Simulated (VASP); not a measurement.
Input of a VASP 6.6.1 run:

File INCAR:

```
PREC     = Accurate       # precision mode
ENCUT    = 600            # plane-wave cutoff, eV
EDIFF    = 1E-6           # SCF threshold, eV
ISMEAR   = 0              # smearing method
SIGMA    = 0.1            # smearing width, eV
LREAL    = F              # projectors in reciprocal space
LASPH    = T              # aspherical terms in the spheres
NELM     = 200            # most SCF steps
ALGO     = Normal         # electronic algorithm
ISIF     = 2              # what is computed and relaxed
LWAVE    = F              # write WAVECAR
LCHARG   = F              # write CHGCAR
ISPIN    = 2              # spin polarisation
MAGMOM   = 0 0 0 0 0 0 1 1 # initial moments
LORBIT   = 11             # projections on sites
GGA      = PE             # functional
NBANDS   = 26             # bands
GGA_COMPAT= F
```

Contents of KPOINTS:

```
regular mesh
0
Gamma
  6 6 6
```

Contents of POSCAR:

```
Mg5SiN2
1.0
   -1.9723360015      1.9723360015      8.4475078144
    1.9723360015     -1.9723360015      8.4475078144
    1.9723360015      1.9723360015     -8.4475078144
Mg Si N
5 1 2
Direct
    0.4114389293      0.9114389293      0.5000000000
    0.8706912573      0.3706912573      0.5000000000
    0.0885610707      0.5885610707      0.5000000000
    0.6293087427      0.1293087427      0.5000000000
    0.2500000000      0.7500000000      0.5000000000
    0.0000000000      0.0000000000      0.0000000000
    0.3299928463      0.3299928463      0.0000000000
    0.6700071537      0.6700071537      0.0000000000
```

Potentials or basis: VASP PAW PBE potentials, release 64 (Mg, Si, N).

Run with:

```console
$ cat potpaw_PBE.64/Mg/POTCAR potpaw_PBE.64/Si/POTCAR potpaw_PBE.64/N/POTCAR > POTCAR
$ mpirun -np 1 vasp_std > vasp.out
```

Q: Estimate the largest force.

A: 0.022 eV/Å.

Q: Estimate the band gap on the k mesh.

A: Zero (filled and empty bands overlap).

Q: Predict the pressure.

A: -0.5 GPa.

Q: Estimate the net moment.

A: 0.00 μB per cell.

Stress tensor (GPa, compression positive):
```
-0.62  0.00  0.00
 0.00 -0.62  0.00
 0.00  0.00 -0.19
```

Caveat: the cell differs from its parent crystal (atoms taken out); semilocal functionals underestimate gaps, and a narrow one can read as zero.

The PBE single point behind this (8 atoms in its input) took 13 min of wall time on one MPI rank of virtual AMD Turin. The host was shared, so the time is rough.
